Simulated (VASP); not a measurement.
Here is a VASP 6.6.1 calculation.

The input INCAR:

```
PREC     = Accurate       # precision mode
ENCUT    = 500            # plane-wave cutoff, eV
EDIFF    = 1E-6           # SCF threshold, eV
ISMEAR   = 1              # smearing method
SIGMA    = 0.2374         # smearing width, eV
LREAL    = F              # projectors in reciprocal space
LASPH    = T              # aspherical terms in the spheres
NELM     = 200            # most SCF steps
ALGO     = Normal         # electronic algorithm
ISIF     = 2              # what is computed and relaxed
LWAVE    = F              # write WAVECAR
LCHARG   = F              # write CHGCAR
GGA      = PE             # functional
NBANDS   = 36             # bands
GGA_COMPAT= F            
LMAXMIX  = 6              # l up to which the mixer works
```

The input KPOINTS:

```
Automatic mesh
0
Gamma
  6 6 6
```

Contents of POSCAR:

```
LaSi2B2
1.0
    5.9453820000      0.0000000000      0.0000000000
    0.0000000000      5.9453820000      0.0000000000
    0.0000000000      0.0000000000      4.3569020000
La Si B
2 4 4
Direct
    0.0000000000      0.0000000000      0.0000000000
    0.5000000000      0.5000000000      0.0000000000
    0.3663671370      0.8663671370      0.5000000000
    0.1336328630      0.3663671370      0.5000000000
    0.6336328630      0.1336328630      0.5000000000
    0.8663671370      0.6336328630      0.5000000000
    0.1652609096      0.6652609096      0.5000000000
    0.3347390904      0.1652609096      0.5000000000
    0.8347390904      0.3347390904      0.5000000000
    0.6652609096      0.8347390904      0.5000000000
```

Potentials or basis: VASP PAW PBE potentials, release 64 (La, Si, B).

The run is started by

```bash
$ cat potpaw_PBE.64/La/POTCAR potpaw_PBE.64/Si/POTCAR potpaw_PBE.64/B/POTCAR > POTCAR
$ mpirun -np 1 vasp_std > vasp.out
```

(1) Estimate the pressure.

(2) Predict the band gap on the k mesh.

Results:

(1) 35.3 GPa.

(2) zero (bands 25 and 26 overlap by 1.53 eV).

Caveat: the stress differs along the axes, from -7 to 56 GPa; spin-orbit coupling is left out, which moves the levels of the heavy elements.

Cost: the PBE single point behind this (10 atoms in its input) took 5.8 min (wall time) on one MPI rank of AMD EPYC 7R13 (Zen 3). The host was shared, so the time is rough.
